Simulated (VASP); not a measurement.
# Ba in VASP: single point with PBEsol

Aim: the single point of Ba with PBEsol.

All numbers are computed with VASP 6.6.1; they aren't measurements. Logs are shortened: lines on timing, memory, paths and dates and some standing lists are left out, and cuts for length are marked.

## 1. The cell of the first run

The cell holds a sublattice, 4 atoms: a = 7.089 Å, b = 7.280 Å, c = 8.781 Å, α = 114.49°, β = 113.81°, γ = 90.00°.

## 2. Single point, PBEsol

File INCAR:

```
ALGO = Normal ; EDIFF = 1E-6
ENCUT = 400 ; GGA = PS
GGA_COMPAT = False ; ISIF = 2
ISMEAR = 0 ; LASPH = True
LCHARG = True ; LELF = True
LREAL = False ; LVHAR = True
LWAVE = False ; NBANDS = 28
NELM = 120 ; PREC = Accurate
SIGMA = 0.1
```

File KPOINTS:

```
k-points
0
Gamma
  6 6 6
```

File POSCAR:

```
Ba
1.0
    0.0000000000      0.0000000000      7.0890000000
    7.2800000000      0.0000000000      0.0000000000
   -3.6400000000      7.1625000000     -3.5445000000
Ba
4
Direct
    0.3641300000      0.6574000000      0.7282600000
    0.6358700000      0.3426000000      0.2717400000
    0.8641300000      0.0708600000      0.7282600000
    0.1358700000      0.9291400000      0.2717400000
```

Potentials or basis: VASP PAW PBE potentials, release 64 (Ba_sv).

Run with:

```console
> cat potpaw_PBE.64/Ba_sv/POTCAR > POTCAR
> mpirun -np 1 vasp_std > vasp.out
```

OUTCAR:

```text
EDIFF = 1E-6
   ENCUT = 400
   GGA = PS
   ISIF = 2
   ISMEAR = 0
   LASPH = True
   LREAL = False
   NELM = 120
   PREC = Accurate

 ion  position               nearest neighbor table
   1  0.364  0.657  0.728-   3 4.65   3 4.65
   2  0.636  0.343  0.272-   4 4.65   4 4.65
   3  0.864  0.071  0.728-   1 4.65   1 4.65
   4  0.136  0.929  0.272-   2 4.65   2 4.65

  LATTYP: Found a body centered orthorhombic cell.
 ALAT       =     7.0890000000
 B/A-ratio  =     1.0269431514
 C/A-ratio  =     2.0207363521

  Lattice vectors:

 A1 = (   3.6400000000,  -7.1625000000,   3.5445000000)
 A2 = (  -3.6400000000,  -7.1625000000,  -3.5445000000)
 A3 = (   3.6400000000,   7.1625000000,  -3.5445000000)

Analysis of symmetry for initial positions (statically):
=====================================================================
 Subroutine PRICEL returns:
 Original cell was already a primitive cell.

 Routine SETGRP: Setting up the symmetry group for a
 body centered orthorhombic supercell.

 Subroutine GETGRP returns: Found  8 space group operations
 (whereof  4 operations were pure point group operations)
 out of a pool of  8 trial point group operations.

The static configuration has the point symmetry C_2h.
 The point group associated with its full space group is D_2h.

Analysis of symmetry for dynamics (positions and initial velocities):
=====================================================================
 Subroutine PRICEL returns:
 Original cell was already a primitive cell.

 Routine SETGRP: Setting up the symmetry group for a
 body centered orthorhombic supercell.

 Subroutine GETGRP returns: Found  8 space group operations
 (whereof  4 operations were pure point group operations)
 out of a pool of  8 trial point group operations.

The dynamic configuration has the point symmetry C_2h.
 The point group associated with its full space group is D_2h.

 Subroutine INISYM returns: Found  8 space group operations
 (whereof  4 operations are pure point group operations),
 and found     1 'primitive' translations

----------------------------------------------------------------------------------------

                                     Primitive cell

  volume of cell :     369.6417

  direct lattice vectors                    reciprocal lattice vectors
     0.000000000  0.000000000  7.089000000     0.000000000  0.069808028  0.141063620
     7.280000000  0.000000000  0.000000000     0.137362637  0.069808028  0.000000000
    -3.640000000  7.162500000 -3.544500000     0.000000000  0.139616056  0.000000000

  length of vectors
     7.089000000  7.280000000  8.781485438     0.157391568  0.154083273  0.139616056

  position of ions in fractional coordinates (direct lattice)
     0.364130000  0.657400000  0.728260000
     0.635870000  0.342600000  0.271740000
     0.864130000  0.070860000  0.728260000
     0.135870000  0.929140000  0.271740000

  ion indices of the primitive-cell ions
   primitive index   ion index
                 1           1
                 2           2
                 3           3
                 4           4

----------------------------------------------------------------------------------------

 KPOINTS: k-points

Automatic generation of k-mesh.
 Grid dimensions read from file:
 generate k-points for:    6    6    6

 Generating k-lattice:

  Cartesian coordinates                     Fractional coordinates (reciprocal lattice)
     0.000000000  0.011634671  0.023510603     0.166666667  0.000000000  0.000000000
     0.022893773  0.011634671  0.000000000     0.000000000  0.166666667  0.000000000
     0.000000000  0.023269343  0.000000000     0.000000000  0.000000000  0.166666667

  Length of vectors
     0.026231928  0.025680545  0.023269343

  Shift w.r.t. Gamma in fractional coordinates (k-lattice)
     0.000000000  0.000000000  0.000000000

 Subroutine IBZKPT returns following result:
 ===========================================

 Found     46 irreducible k-points:

 Following reciprocal coordinates:
            Coordinates               Weight
  0.000000  0.000000  0.000000      1.000000
  0.166667  0.000000  0.000000      4.000000
  0.333333  0.000000  0.000000      4.000000
  0.500000  0.000000  0.000000      2.000000
  0.000000  0.166667  0.000000      4.000000
  0.166667  0.166667  0.000000      8.000000
[... 16 lines left out ...]
  0.333333  0.000000  0.166667      4.000000
  0.500000  0.000000  0.166667      4.000000
 [... further k-points ...]
   k-points           NKPTS =     46   k-points in BZ     NKDIM =     46   number of bands    NBANDS=     28
   number of dos      NEDOS =    301   number of ions     NIONS =      4
   total plane-waves  NPLWV = 138240
   dimension x,y,z NGX =    48 NGY =   48 NGZ =   60
   dimension x,y,z NGXF=    96 NGYF=   96 NGZF=  120
   ions per type =               4
   NGX,Y,Z   is equivalent  to a cutoff of  11.26, 10.96, 11.36 a.u.
   NGXF,Y,Z  is equivalent  to a cutoff of  22.51, 21.92, 22.72 a.u.
 SYSTEM =  unknown system
   PREC   = accura    normal or accurate (medium, high low for compatibility)
   ISTART =      0    job   : 0-new  1-cont  2-samecut
   ICHARG =      2    charge: 1-file 2-atom 10-const
   ISPIN  =      1    spin polarized calculation?
   LNONCOLLINEAR =      F non collinear calculations
   LSORBIT =      F    spin-orbit coupling
   LASPH  =      T    aspherical Exc in radial PAW
   ENCUT  =  400.0 eV  29.40 Ry    5.42 a.u.  11.56 11.87 14.32*2*pi/ulx,y,z
   NELM   =    120;   NELMIN=  2; NELMDL= -5     # of ELM steps
   EDIFF  = 0.1E-05   stopping-criterion for ELM
   LREAL  =      F    real-space projection
   EDIFFG = 0.1E-04   stopping-criterion for IOM
   NSW    =      0    number of steps for IOM
   IBRION =     -1    ionic relax: 0-MD 1-quasi-New 2-CG
   NFREE  =      0    steps in history (QN), initial steepest desc. (CG)
   ISIF   =      2    stress and relaxation
   ISYM   =      2    0-nonsym 1-usesym 2-fastsym
   POTIM  = 0.5000    time-step for ionic-motion
   TEBEG  =    0.0;   TEEND  =   0.0 temperature during run
   PSTRESS=    0.0 pullay stress
   NELECT =      40.0000    total number of electrons
   NUPDOWN=      -1.0000    fix difference up-down
   EMIN   =  10.00;   EMAX   =-10.00  energy-range for DOS
   EFERMI =   0.00;   METHOD = LEGACY
   ISMEAR =     0;   SIGMA  =   0.10  broadening in eV -4-tet -1-fermi 0-gaus
   EFERMI_NEDOS =   21; number of points for ismear=-14 and -15
   IALGO  =     38    algorithm
   IMIX   =      4    mixing-type and parameters
     AMIX     =   0.40;   BMIX     =  1.00
     AMIX_MAG =   1.60;   BMIX_MAG =  1.00
  volume/ion in A,a.u.               =      92.41       623.62
  Fermi-wavevector in a.u.,A,eV,Ry     =   0.780132  1.474235  8.280577  0.608605
  Thomas-Fermi vector in A             =   1.883379
   LORBIT       =      0    0 simple, 1 ext, 2 COOP (PROOUT), +10 PAW based schemes
   GGA     = PS    functional components
   LHFCALC =     F    Hartree Fock is set to
   AEXX    =    0.0000 exact exchange contribution
   IVDW    =     0    specifies the selected vdW correction
   LEPSILON=     F    determine dielectric tensor
   LRPA    =     F    only Hartree local field effects (RPA)
 non-spin polarized calculation
 Gauss-broadening in eV      SIGMA  =   0.10
  energy-cutoff  :      400.00
  volume of cell :      369.64
 maximum number of plane-waves:      6734
 NGX is ok and might be reduce to    48

 number of electron      39.9999999 magnetization

 Free energy of the ion-electron system (eV)
  ---------------------------------------------------
  ext. energy  EPLUGINS =         0.00000000
  ---------------------------------------------------
  free energy    TOTEN  =        -7.24062990 eV

  energy without entropy =       -7.20850995  energy(sigma->0) =       -7.22456992

 E-fermi :   0.5243     XC(G=0):  -6.3379

 val. band max:        0.5154715339   @ k =   0.0000   0.0000   0.0000
 cond. band min:       0.5272781816   @ k =   0.1667   0.5000   0.1667
 fundamental gap:      0.0118066477
 Fermi energy:         0.5242574942

 k-point     1 :       0.0000    0.0000    0.0000
  band No.  band energies     occupation
      1     -29.0896      2.00000
      2     -29.0790      2.00000
      3     -29.0768      2.00000
      4     -29.0759      2.00000
      5     -14.2537      2.00000
      6     -14.2459      2.00000
[... 20 lines left out ...]
     27       1.6126      0.00000
     28       1.8604      0.00000

 k-point     2 :       0.1667    0.0000    0.0000
  band No.  band energies     occupation
      1     -29.0885      2.00000
      2     -29.0789      2.00000
      3     -29.0772      2.00000
      4     -29.0766      2.00000
      5     -14.2494      2.00000
      6     -14.2458      2.00000
[... 20 lines left out ...]
     27       1.7500      0.00000
     28       1.8750      0.00000

 k-point     3 :       0.3333    0.0000    0.0000
  band No.  band energies     occupation
      1     -29.0858      2.00000
      2     -29.0791      2.00000
      3     -29.0787      2.00000
      4     -29.0776      2.00000
      5     -14.2480      2.00000
      6     -14.2446      2.00000
[... 20 lines left out ...]
     27       1.6033      0.00000
     28       1.9293      0.00000

 k-point     4 :       0.5000    0.0000    0.0000
  band No.  band energies     occupation
      1     -29.0823      2.00000
      2     -29.0823      2.00000
      3     -29.0783      2.00000
      4     -29.0783      2.00000
      5     -14.2446      2.00000
      6     -14.2446      2.00000
[... 578 lines left out ...]
     27       1.6492      0.00000
     28       1.9124      0.00000

 k-point    23 :       0.3333    0.0000    0.1667
  band No.  band energies     occupation
      1     -29.0847      2.00000
      2     -29.0798      2.00000
      3     -29.0796      2.00000
      4     -29.0771      2.00000
      5     -14.2525      2.00000
      6     -14.2420      2.00000
[... 20 lines left out ...]
     27       1.5760      0.00000
     28       1.9116      0.00000

 k-point    24 :       0.5000    0.0000    0.1667
  band No.  band energies     occupation
      1     -29.0829      2.00000
      2     -29.0814      2.00000
      3     -29.0792      2.00000
      4     -29.0777      2.00000
      5     -14.2484      2.00000
      6     -14.2397      2.00000
[... 20 lines left out ...]
     27       1.6674      0.00000
     28       1.6725      0.00000

 [... further k-points ...]

------------------------ aborting loop because EDIFF is reached ----------------------------------------

  FORCE on cell =-STRESS in cart. coord.  units (eV):
  Direction    XX          YY          ZZ          XY          YZ          ZX
  --------------------------------------------------------------------------------------
  -------------------------------------------------------------------------------------
  Total       -4.0659090     -4.4223489     -3.9031362      0.0000000      0.0000000      0.0000000
  in kB      -17.6233004    -19.1682557    -16.9177769      0.0000000      0.0000000      0.0000000
  external PRESSURE =     -17.9031110 kB  Pullay stress =       0.0000000 kB

 VOLUME and BASIS-vectors are now :
 -----------------------------------------------------------------------------
  energy-cutoff  :      400.00
  volume of cell :      369.64
      direct lattice vectors                 reciprocal lattice vectors
     0.000000000  0.000000000  7.089000000     0.000000000  0.069808028  0.141063620
     7.280000000  0.000000000  0.000000000     0.137362637  0.069808028  0.000000000
    -3.640000000  7.162500000 -3.544500000     0.000000000  0.139616056  0.000000000

 POSITION                                       TOTAL-FORCE (eV/Angst)
 -----------------------------------------------------------------------------------
      2.13501      5.21616      0.00000        -0.200591      0.087976     -0.000000
      1.50499      1.94634      3.54450         0.200591     -0.087976      0.000000
     -2.13501      5.21616      3.54450         0.200591      0.087976     -0.000000
      5.77501      1.94634     -0.00000        -0.200591     -0.087976      0.000000
 -----------------------------------------------------------------------------------
    total drift:                               -0.000000      0.000000     -0.000000

  FREE ENERGIE OF THE ION-ELECTRON SYSTEM (eV)
  ---------------------------------------------------
  free  energy   TOTEN  =        -7.2406298982 eV

  energy  without entropy=       -7.2085099456  energy(sigma->0) =       -7.22456992
```

Wall time 4.3 min (1 thread of Intel Xeon (Emerald Rapids), shared host); peak memory 0.5 GiB.

What came out:

```
Free energy            : -7.2406 eV
Pressure               : -1.8 GPa
Largest force          : 0.219 eV/Å
Band gap on the k mesh : zero (bands 20 and 21 overlap by 0.05 eV)
```

Forces on the atoms (eV/Å):
```
Ba  -0.201  0.088  0.000
Ba   0.201 -0.088  0.000
Ba   0.201  0.088  0.000
Ba  -0.201 -0.088  0.000
```

Caveat: the PAW data sets were made with another functional, which shifts forces and pressure a little; spin-orbit coupling is left out, which moves the levels of the heavy elements.
